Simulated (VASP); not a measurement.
The system is Mg3BiSb.

```xyz
15
Lattice="0.0000 0.0027 7.2683 6.8989 3.9882 0.0015 -6.8989 3.9882 0.0015" Properties=species:S:1:pos:R:3 pbc="T T T"
Mg   -0.0247    2.6746    4.5918
Mg    4.6240    2.6746    4.5918
Mg   -4.5992    2.6373    4.5920
Mg   -4.5992    5.2893    2.7104
Mg    0.0198    5.3312    2.6973
Mg   -2.3194    1.3431    2.6959
Mg    0.0068   -0.0770   -0.0123
Mg   -2.3065    3.9112   -0.0108
Mg    2.2996    4.1393   -0.0117
Bi    0.0099    2.6579    1.5824
Bi    4.5893    2.6579    1.5824
Bi   -4.5992    5.3242    5.7054
Sb   -4.5992    2.6655    1.6539
Sb   -0.0008    5.3164    5.6300
Sb   -2.2988    1.3282    5.6286
```

Base run:

| Quantity | Value |
| --- | --- |
| Program | VASP 6.6.1 |
| Functional | PBEsol |
| Potentials or basis | VASP PAW PBE potentials, release 64 (Mg, Bi_d, Sb) |
| Cutoff | 520 eV |
| k mesh | 6 × 6 × 6 |
| Occupations | gaussian, width 0.01 eV |
| Spin | no spin polarisation |

Its results: band gap on the k mesh 0.06 eV (least direct gap 0.20 eV); pressure 0.0 GPa; largest force 0.024 eV/Å.

Problem. The run is repeated on the same cell with these changes: functional from PBEsol to r2SCAN; further incar settings from LREAL = Auto; ALGO = Normal; EDIFF = 1e-07; NBANDS = 52 to LREAL = Auto; ALGO = Normal; EDIFF = 1e-06; NBANDS = 52. What comes out?

Solution. Band gap on the k mesh 0.45 eV (least direct gap 0.51 eV); pressure 0.4 GPa; largest force 0.204 eV/Å.

Caveats: the PAW data sets were made with another functional, which shifts forces and pressure a little; spin-orbit coupling is left out, which moves the levels of the heavy elements.

A k mesh can miss the band edges.

Wall times with 15 atoms in the input: PBEsol single point, 15 min on 4 MPI ranks of Intel Xeon Platinum 8375C (Ice Lake); r2SCAN single point, 17 min on 4 MPI ranks of Intel Xeon 6975P-C (Granite Rapids). Launch command: `mpirun -np 4 vasp_std > vasp.out`. Each time covers all that its run computed. The hosts were shared with other jobs, which can slow a run.
